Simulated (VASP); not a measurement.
Tl (a cell with a defect): single point with LDA

The system is Tl (a cell with a defect).

```
Tl
1.0
     6.92000    0.00000    0.00000
    -5.19000    8.98934    0.00000
     0.00000    0.00000    5.53254
Tl
13
Direct
  0.05479 0.04547 0.99129
  0.14984 0.22540 0.49306
  0.98420 0.32219 0.99802
  0.17412 0.57706 0.41330
  0.01755 0.65535 0.90263
  0.22218 0.93414 0.56202
  0.49334 0.98647 0.07925
  0.69225 0.23103 0.52304
  0.52052 0.33326 0.04454
  0.61743 0.49592 0.55363
  0.43665 0.62743 0.91503
  0.66693 0.91669 0.60077
  0.81038 0.76186 0.25889
```

```json
{"Program": "VASP 6.6.1", "Task": "single point", "Functional": "LDA", "Potentials or basis": "VASP PAW LDA potentials, release 64 (Tl_d)", "Cutoff": "520 eV", "k mesh": "3 × 2 × 3", "Occupations": "fermi-dirac, width 0.15 eV", "Spin": "no spin polarisation"}
```

The pressure is 3.5 GPa, the largest force is 0.033 eV/Å and the band gap on the k mesh is zero (an odd number of electrons rules out a gap without spin polarisation).

Forces on the atoms (eV/Å):
```
Tl   0.009  0.002 -0.005
Tl   0.009  0.002  0.001
Tl   0.001 -0.010  0.012
Tl   0.011  0.002  0.002
Tl  -0.007 -0.008  0.013
Tl   0.001 -0.009 -0.001
Tl   0.007 -0.004  0.008
Tl   0.001  0.010  0.005
Tl   0.005 -0.002 -0.012
Tl   0.001  0.014 -0.022
Tl  -0.006 -0.019 -0.001
Tl  -0.009  0.000  0.008
Tl  -0.024  0.021 -0.008
```

Stress tensor (GPa, compression positive):
```
 3.51  0.08 -0.27
 0.08  3.54  0.18
-0.27  0.18  3.55
```

Levels at points of the mesh, in eV from the Fermi level:
```csv
k point,band 80,band 81,band 82,band 83,band 84,band 85,band 86,band 87,band 88,band 89
"(0.00, 0.00, 0.00)",-1.54,-1.35,-1.22,-0.92,-0.74,-0.37,-0.10,0.42,0.48,0.59
"(0.00, 0.50, 0.00)",-1.40,-1.17,-0.97,-0.46,-0.30,0.20,0.34,0.37,0.46,0.59
```

It took 6.8 min on 1 thread of Intel Xeon 8481C, on a shared host, peak memory 0.45 GiB.

Caveat: the k points lie up to 0.38 Å⁻¹ apart, too coarse for converged energies and pressures of a metal; spin-orbit coupling is left out, which moves the levels of the heavy elements.
